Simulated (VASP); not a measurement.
Write the native input for VASP 6.6.1 that does the following.

```yaml
Task: single point
Functional: PBE0
Potentials_or_basis: VASP PAW PBE potentials, release 64 (Sr_sv)
Cutoff: 520 eV
k_mesh: 4 × 4 × 4
Occupations: fermi-dirac, width 0.05 eV
Spin: no spin polarisation
Dipole_correction: no
Grid_for_exact_exchange_PRECFOCK: Normal
Further_INCAR_settings: ALGO = Normal; EDIFF = 1e-07; NBANDS = 11
Share_of_exact_exchange: 0.25
```

Crystal: Sr.

```
Sr
1.0
     0.00000    3.04235    3.04235
     3.04235    0.00000    3.04235
     3.04235    3.04235    0.00000
Sr
1
Direct
  0.00000 0.00000 0.00000
```

These files were run (other wordings do the same):

POSCAR

```
Sr
1.0
    0.0000000000      3.0423500000      3.0423500000
    3.0423500000      0.0000000000      3.0423500000
    3.0423500000      3.0423500000      0.0000000000
Sr
1
Direct
    0.0000000000      0.0000000000      0.0000000000
```

INCAR.step1

```
ALGO = Normal
EDIFF = 1E-5
ENCUT = 520
GGA = PE
ISIF = 2
ISMEAR = -1
LASPH = T
LCHARG = F
LREAL = F
LWAVE = T
NBANDS = 11
NELM = 100
PREC = Accurate
SIGMA = 0.05
```

INCAR.step2

```
AEXX = 0.25
ALGO = Normal
EDIFF = 1E-7
ENCUT = 520
GGA = PE
ISIF = 2
ISMEAR = -1
ISTART = 1
LASPH = T
LCHARG = F
LHFCALC = T
LREAL = F
LWAVE = F
NBANDS = 11
NELM = 100
PREC = Accurate
PRECFOCK = Normal
SIGMA = 0.05
```

KPOINTS

```
k-points
0
Gamma
  4 4 4
```

Potentials or basis: VASP PAW PBE potentials, release 64 (Sr_sv).

The run is started by

```sh
$ cat potpaw_PBE.64/Sr_sv/POTCAR > POTCAR
$ cp INCAR.step1 INCAR
$ mpirun -np 1 vasp_std > vasp.out
$ cp INCAR.step2 INCAR
$ mpirun -np 1 vasp_std > vasp.out
```

Results of the run:

| Property | Result |
| --- | --- |
| Pressure | 0.3 GPa |
| Band gap on the k mesh | zero (bands 5 and 6 overlap by 0.74 eV) |

Caveat: the k points lie up to 0.45 Å⁻¹ apart, too coarse for converged energies and pressures of a metal; the PAW data sets were made with another functional, which shifts forces and pressure a little.

Wall time 2.7 min on 1 thread of Intel(R) Xeon(R) Platinum 8488C (Sapphire Rapids), with other jobs on the host, peak memory 0.18 GiB.
